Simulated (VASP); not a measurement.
# TiSi12O24 (a cell with a defect) in VASP: a series of runs

The runs below take TiSi12O24 (a cell with a defect) through single point, with PBE.

All numbers are computed with VASP 6.6.1; they aren't measurements. Logs are shortened: lines on timing, memory, paths and dates and some standing lists are left out, and cuts for length are marked.

## (1) The cell of the first run

The cell holds a defect, 37 atoms: a = 7.302 Å, b = 7.302 Å, c = 9.823 Å, α = 70.35°, β = 70.35°, γ = 71.25°.

## (2) Single point, PBE

INCAR

```
SYSTEM = TiSi12O24
  PREC = Accurate
  ENCUT = 520
  EDIFF = 1E-6
  ISMEAR = -1
  SIGMA = 0.02
  LREAL = Auto
  LASPH = .True.
  NELM = 120
  ALGO = Normal
  ISIF = 2
  LWAVE = .False.
  LCHARG = .True.
  GGA = PE
  LELF = .True.
  LVHAR = .True.
  NBANDS = 126
  GGA_COMPAT = .False.
```

KPOINTS

```
regular mesh
0
Gamma
  2 2 1
  0 0 0
```

POSCAR

```
TiSi12O24
1.0
   -2.4557500000      4.2534840000      5.4038000000
    4.9115000000      0.0000000000      5.4038000000
    4.9115000000      8.5069680000      0.0000000000
Si O Ti
12 24 1
Direct
    0.8671695287      0.3099197968      0.0579375919
    0.6387784090      0.1905911913      0.9085384491
    0.2543340571      0.2081708953      0.1395775685
    0.8254189115      0.3353587960      0.5852738887
    0.6335627595      0.1824223703      0.4056179067
    0.2408269807      0.2508647724      0.6298585127
    0.3724762191      0.7671562056      0.3193676433
    0.1025834335      0.7254177257      0.1692071252
    0.7853258561      0.7519521764      0.3841470984
    0.3475540819      0.8251664942      0.8339891222
    0.1591930865      0.6738563993      0.6643966549
    0.7549027487      0.7571231548      0.8853048014
    0.0992924869      0.2044226347      0.0528556513
    0.1809629636      0.8363455449      0.9891563301
    0.1322138128      0.3349357913      0.2608812904
    0.4301367135      0.2998612771      1.0046728357
    0.3137632522      0.6535651180      0.2295359355
    0.3660639817     -0.0043174165      0.2249275275
    0.0470753315      0.2109269360      0.6068342007
    0.2245832402      0.7633161489      0.4856993352
    0.1677151067      0.4371105803      0.7053691253
    0.4067754690      0.3020188056      0.4706731754
    0.3074660358      0.7007786421      0.7425583964
    0.3484106691      0.0546997905      0.7376397945
    0.6113521011      0.6863891200      0.3266621971
    0.7022716620      0.2823721264      0.2227111704
    0.6351062287      0.9475982256      0.4557603207
    0.9521773516      0.8935106336      0.2688167663
    0.7839904626      0.2637621853      0.4570602239
    0.8051209334      0.5757093186      0.5456298636
    0.5705573175      0.7108307641      0.8585305135
    0.6490577191      0.2733550716      0.7323535685
    0.6793543269      0.9472434244      0.9568379995
    0.9304462098      0.7903116252      0.7321889058
    0.8190862364      0.2472794512      0.9353212682
    0.8416307560      0.5598258199      0.0134977123
    0.8833012596      0.4954165030      0.2378338292
```

Potentials or basis: VASP PAW PBE potentials, release 64 (Si, O, Ti_sv).

Started as:

```bash
$ cat potpaw_PBE.64/Si/POTCAR potpaw_PBE.64/O/POTCAR potpaw_PBE.64/Ti_sv/POTCAR > POTCAR
$ mpirun -np 1 vasp_std > vasp.out
```

OUTCAR:

```text
SYSTEM = TiSi12O24
   PREC = Accurate
   ENCUT = 520
   EDIFF = 1E-6
   ISMEAR = -1
   LREAL = Auto
   LASPH = .True.
   NELM = 120
   ISIF = 2
   GGA = PE

 ion  position               nearest neighbor table
   1  0.867  0.310  0.058-  35 1.59  13 1.61  26 1.65  36 1.69  37 2.61   3 2.99   2 3.02  12 3.11

   2  0.639  0.191  0.909-  32 1.61  16 1.61  35 1.62  33 1.63   3 2.95   4 2.97   1 3.02  12 3.07

   3  0.254  0.208  0.140-  18 1.60  15 1.60  16 1.63  13 1.64  37 2.94   2 2.95   1 2.99   7 3.11

   4  0.825  0.335  0.585-  32 1.62  19 1.63  30 1.63  29 1.66   2 2.97   9 3.00   6 3.05
   5  0.634  0.182  0.406-  27 1.61  22 1.63  26 1.66  29 1.68   6 2.98   9 3.03
   6  0.241  0.251  0.630-  24 1.61  21 1.62  19 1.63  22 1.64   5 2.98   4 3.05  11 3.07  10 3.10

   7  0.372  0.767  0.319-  18 1.61  17 1.62  20 1.62  25 1.67   8 2.97   3 3.11
   8  0.103  0.725  0.169-  14 1.66  28 1.70  17 1.70  37 2.47   9 2.56   7 2.97  10 3.14
   9  0.785  0.752  0.384-  30 1.69  27 1.70  28 1.71  25 1.79  37 2.52   8 2.56   4 3.00   5 3.03

  10  0.348  0.825  0.834-  14 1.61  23 1.62  24 1.63  31 1.63  12 3.04   6 3.10  11 3.11   8 3.14

  11  0.159  0.674  0.664-  23 1.61  20 1.61  21 1.62  34 1.64  12 3.04   6 3.07  10 3.11
  12  0.755  0.757  0.885-  31 1.61  34 1.62  33 1.62  36 1.67  11 3.04  10 3.04   2 3.07   1 3.11
[... 13 lines left out ...]
  25  0.611  0.686  0.327-   7 1.67   9 1.79  37 2.13
  26  0.702  0.282  0.223-   1 1.65   5 1.66  37 2.41
  27  0.635  0.948  0.456-   5 1.61   9 1.70
  28  0.952  0.894  0.269-   8 1.70   9 1.71
  29  0.784  0.264  0.457-   4 1.66   5 1.68  37 2.30
  30  0.805  0.576  0.546-   4 1.63   9 1.69
  31  0.571  0.711  0.859-  12 1.61  10 1.63
  32  0.649  0.273  0.732-   2 1.61   4 1.62
  33  0.679  0.947  0.957-  12 1.62   2 1.63
  34  0.930  0.790  0.732-  12 1.62  11 1.64
  35  0.819  0.247  0.935-   1 1.59   2 1.62
  36  0.842  0.560  0.013-  12 1.67   1 1.69  37 2.20
  37  0.883  0.495  0.238-  15 1.86  25 2.13  36 2.20  29 2.30  26 2.41   8 2.47   9 2.52   1 2.61
                             3 2.94

  LATTYP: Found a base centered monoclinic cell.
 ALAT       =    11.8712700231
 B/A-ratio  =     0.7166013105
 C/A-ratio  =     0.8274599414
 COS(beta)  =    -0.4137299707

  Lattice vectors:

 A1 = (   2.4557500000,  -4.2534840000,  -5.4038000000)
 A2 = (  -4.9115000000,   0.0000000000,  -5.4038000000)
 A3 = (   4.9115000000,   8.5069680000,   0.0000000000)

Analysis of symmetry for initial positions (statically):
=====================================================================
 Subroutine PRICEL returns:
 Original cell was already a primitive cell.

 Routine SETGRP: Setting up the symmetry group for a
 base centered monoclinic supercell.

 Subroutine GETGRP returns: Found  1 space group operations
 (whereof  1 operations were pure point group operations)
 out of a pool of  4 trial point group operations.

The static configuration has the point symmetry C_1 .

Analysis of symmetry for dynamics (positions and initial velocities):
=====================================================================
 Subroutine PRICEL returns:
 Original cell was already a primitive cell.

 Routine SETGRP: Setting up the symmetry group for a
 base centered monoclinic supercell.

 Subroutine GETGRP returns: Found  1 space group operations
 (whereof  1 operations were pure point group operations)
 out of a pool of  4 trial point group operations.

The dynamic configuration has the point symmetry C_1 .

 Subroutine INISYM returns: Found  1 space group operations
 (whereof  1 operations are pure point group operations),
 and found     1 'primitive' translations

----------------------------------------------------------------------------------------

                                     Primitive cell

  volume of cell :     451.5629

  direct lattice vectors                    reciprocal lattice vectors
    -2.455750000  4.253484000  5.403800000    -0.101801894  0.058775347  0.092527481
[... 37 lines left out ...]
   POTIM  = 0.5000    time-step for ionic-motion
   TEBEG  =    0.0;   TEEND  =   0.0 temperature during run
   PSTRESS=    0.0 pullay stress
   NELECT =     204.0000    total number of electrons
   NUPDOWN=      -1.0000    fix difference up-down
   EMIN   =  10.00;   EMAX   =-10.00  energy-range for DOS
   EFERMI =   0.00;   METHOD = LEGACY
   ISMEAR =    -1;   SIGMA  =   0.02  broadening in eV -4-tet -1-fermi 0-gaus
   EFERMI_NEDOS =   21; number of points for ismear=-14 and -15
   IALGO  =     38    algorithm
   IMIX   =      4    mixing-type and parameters
     AMIX     =   0.40;   BMIX     =  1.00
     AMIX_MAG =   1.60;   BMIX_MAG =  1.00
  volume/ion in A,a.u.               =      12.20        82.36
  Fermi-wavevector in a.u.,A,eV,Ry     =   1.256162  2.373801 21.469201  1.577942
  Thomas-Fermi vector in A             =   2.389883
   LORBIT       =      0    0 simple, 1 ext, 2 COOP (PROOUT), +10 PAW based schemes
   GGA     = PE    functional components
   LHFCALC =     F    Hartree Fock is set to
   AEXX    =    0.0000 exact exchange contribution
   IVDW    =     0    specifies the selected vdW correction
   LEPSILON=     F    determine dielectric tensor
   LRPA    =     F    only Hartree local field effects (RPA)
 non-spin polarized calculation
  energy-cutoff  :      520.00
  volume of cell :      451.56
 maximum number of plane-waves:     12190
   NGX = 27   NGY = 27   NGZ = 37

 number of electron     204.0000018 magnetization

 Free energy of the ion-electron system (eV)
  ---------------------------------------------------
  ext. energy  EPLUGINS =         0.00000000
  ---------------------------------------------------
  free energy    TOTEN  =      -287.18734843 eV

  energy without entropy =     -287.18734843  energy(sigma->0) =     -287.18734843

 E-fermi :   5.9652     XC(G=0):  -9.5554

 val. band max:        5.4965676539   @ k =   0.0000   0.0000   0.0000
 cond. band min:       6.5934665115   @ k =   0.5000   0.5000   0.0000
 fundamental gap:      1.0968988576
 Fermi energy:         5.9652339339

 k-point     1 :       0.0000    0.0000    0.0000
  band No.  band energies     occupation
      1     -51.8309      2.00000
      2     -28.6864      2.00000
      3     -28.1086      2.00000
      4     -27.7917      2.00000
      5     -17.8787      2.00000
      6     -17.3188      2.00000
[... 457 lines left out ...]
    113      10.4097      0.00000
    114      10.4380      0.00000
 [bands above 114 left out]

------------------------ aborting loop because EDIFF is reached ----------------------------------------

  FORCE on cell =-STRESS in cart. coord.  units (eV):
  Direction    XX          YY          ZZ          XY          YZ          ZX
  --------------------------------------------------------------------------------------
  -------------------------------------------------------------------------------------
  Total       12.3109882     12.1149913     10.6888417      0.0276389     -2.6433631      1.1786316
  in kB       43.6802671     42.9848564     37.9247754      0.0980649     -9.3788413      4.1818693
  external PRESSURE =      41.5299663 kB  Pullay stress =       0.0000000 kB

 VOLUME and BASIS-vectors are now :
 -----------------------------------------------------------------------------
  energy-cutoff  :      520.00
  volume of cell :      451.56
      direct lattice vectors                 reciprocal lattice vectors
    -2.455750000  4.253484000  5.403800000    -0.101801894  0.058775347  0.092527481
     4.911500000  0.000000000  5.403800000     0.101801894 -0.058775347  0.092527481
     4.911500000  8.506968000  0.000000000     0.050900947  0.088163021 -0.046263740

 POSITION                                       TOTAL-FORCE (eV/Angst)
 -----------------------------------------------------------------------------------
     -0.32282      4.18136      6.36076        -0.015165     -0.021635      0.015004
      3.82970     10.44594      4.48175        -0.005616     -0.013428      0.008896
      1.08339      2.26919      2.49928        -0.056788     -0.009756      0.028107
      2.49466      8.48981      6.27261        -0.030769     -0.015365     -0.027008
      1.33229      6.14543      4.40942         0.010526     -0.026731      0.020245
      3.73426      6.38254      2.65700         0.005451      0.008838     -0.007517
[... 29 lines left out ...]
      0.74904      3.69469      7.57319         0.001861     -0.018797     -0.000818
      1.43219      5.78035      7.45032         0.038642     -0.024555      0.021422
 -----------------------------------------------------------------------------------
    total drift:                                0.013122     -0.002029     -0.004184

  FREE ENERGIE OF THE ION-ELECTRON SYSTEM (eV)
  ---------------------------------------------------
  free  energy   TOTEN  =      -287.1873484321 eV

  energy  without entropy=     -287.1873484321  energy(sigma->0) =     -287.18734843
```

It took 7.2 min on 1 thread of Oxide Virtual Turin-like, shared host; peak memory 0.54 GiB.

What came out:

- Free energy: -287.1873 eV
- Pressure: 4.2 GPa
- Largest force: 0.088 eV/Å
- Band gap on the k mesh: 1.10 eV

Forces on the atoms (eV/Å):
```
Si  -0.015 -0.022  0.015
Si  -0.006 -0.013  0.009
Si  -0.057 -0.010  0.028
Si  -0.031 -0.015 -0.027
Si   0.011 -0.027  0.020
Si   0.005  0.009 -0.008
Si   0.006  0.038  0.014
Si  -0.077 -0.025 -0.034
Si   0.006  0.007 -0.051
Si  -0.029  0.001  0.015
Si  -0.001 -0.020  0.017
Si  -0.006  0.037 -0.005
O    0.005  0.023  0.013
O    0.010  0.016 -0.010
O    0.032  0.057  0.019
O    0.015  0.009 -0.013
O   -0.009 -0.027 -0.014
O    0.018 -0.016 -0.011
O    0.008  0.005  0.008
O   -0.016  0.013  0.013
O   -0.001 -0.002 -0.003
O    0.007  0.001  0.006
O    0.021  0.005 -0.011
O   -0.003 -0.003 -0.025
O    0.008  0.005 -0.003
O    0.010  0.026  0.014
O   -0.032  0.003 -0.019
O    0.056 -0.005  0.032
O    0.010  0.006 -0.012
O    0.013  0.001  0.020
O    0.009 -0.016 -0.011
O   -0.011  0.005  0.000
O    0.011 -0.013  0.007
O   -0.011  0.005  0.003
O    0.000 -0.013 -0.019
O    0.002 -0.019 -0.001
Ti   0.039 -0.025  0.021
```

Levels at points of the mesh, in eV from the valence-band top:
| k point | band 100 | band 101 | band 102 | band 103 | band 104 | band 105 |
| --- | --- | --- | --- | --- | --- | --- |
| (0.00, 0.00, 0.00) | -3.62 | -1.63 | 0.00 | 1.11 | 1.31 | 1.62 |
| (0.50, 0.00, 0.00) | -3.60 | -1.52 | -0.06 | 1.11 | 1.29 | 1.75 |
| (0.00, 0.50, 0.00) | -3.63 | -1.50 | -0.05 | 1.12 | 1.31 | 1.71 |
| (0.50, 0.50, 0.00) | -3.58 | -1.44 | -0.07 | 1.10 | 1.34 | 1.74 |

Caveat: the k points lie up to 0.70 Å⁻¹ apart.

(Part 1 of 2 ends here.)
